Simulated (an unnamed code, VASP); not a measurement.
## LiCl: VASP beside the unnamed code

INCAR

```
ALGO = Normal ; EDIFF = 1E-6
ENCUT = 520 ; GGA = CA
ISIF = 2 ; ISMEAR = 0
LASPH = T ; LCHARG = F
LREAL = F ; LWAVE = F
NBANDS = 12 ; NELM = 80
PREC = Accurate ; SIGMA = 0.02
```

KPOINTS

```
k-points
0
Gamma
  8 8 8
```

Contents of POSCAR:

```
LiCl
1.0
    0.0000000000      2.5752183527      2.5752183527
    2.5752183527      0.0000000000      2.5752183527
    2.5752183527      2.5752183527      0.0000000000
Li Cl
1 1
Direct
    0.0000000000      0.0000000000      0.0000000000
    0.5000000000      0.5000000000      0.5000000000
```

Input for the unnamed code:

```yaml
crystal:
  lattice:
    - [0.0, 2.5752183527, 2.5752183527]
    - [2.5752183527, 0.0, 2.5752183527]
    - [2.5752183527, 2.5752183527, 0.0]
  atoms:
    - { symbol: Li, position: [0.0, 0.0, 0.0] }
    - { symbol: Cl, position: [0.5, 0.5, 0.5] }
basis:
  ecutwfc: 420
kpoints:
  mp_grid: { grid: [8, 8, 8] }
  band_path:
    path:
      - [[0.0, 0.0, 0.0], [0.5, 0.0, 0.5], [0.625, 0.25, 0.625]]
      - [[0.375, 0.375, 0.75], [0.0, 0.0, 0.0], [0.5, 0.5, 0.5], [0.5, 0.25, 0.75], [0.5, 0.0, 0.5]]
    npoints: 14
hamiltonian:
  xc: lda
scf:
  occupations: { method: gaussian, width: 0.02 }
  n_extra_bands: 6
output:
  forces: true
  stress: true
  eigenvalues: true
  populations: true
  dos: { projected: true, de: 0.02, nscf_kmesh: { grid: [12, 12, 12] } }
  bader: true
  write_density: true
  write_potential: true
  elf: true
  volumetric_format: npy
```

Alike in both runs: task single point; functional LDA; k mesh 8 × 8 × 8; occupations gaussian, width 0.02 eV; no spin polarisation.

```csv
,VASP,unnamed code
version,VASP 6.6.1,unnamed code
potentials or method,"VASP PAW LDA potentials, release 64 (Li_sv, Cl)","scalar-relativistic, plane waves, PAW"
plane-wave cutoff (eV),520,420
valence electrons in the cell,10,10
```

|  | VASP | unnamed code | unnamed code less VASP |
| --- | --- | --- | --- |
| gap on the k mesh at the Fermi level (eV) | 5.93 | 5.92 | -0.018 |
| least direct gap on the mesh (eV) | 5.93 | 5.92 | -0.018 |

LDA's correlation is that of Perdew and Zunger in VASP and of Perdew and Wang (1992) in the unnamed code.

Noted on VASP's run: the cutoff is under 1.25 times that of the potentials, so the pressure is a little rough.

How long it took:

- unnamed code: 8.6 s of wall time on 1 thread of an Arm Neoverse V1, started by `dft run input.yaml --threads 1 --pin off --max-ram 2560MiB --backend cpu --events-out ev --progress --plain --runs-dir out`.

Each run was timed once on a host shared with other jobs, which can slow it. A run may also have computed things that aren't shown. The unnamed code was a development build. These times show the scale of the cost.
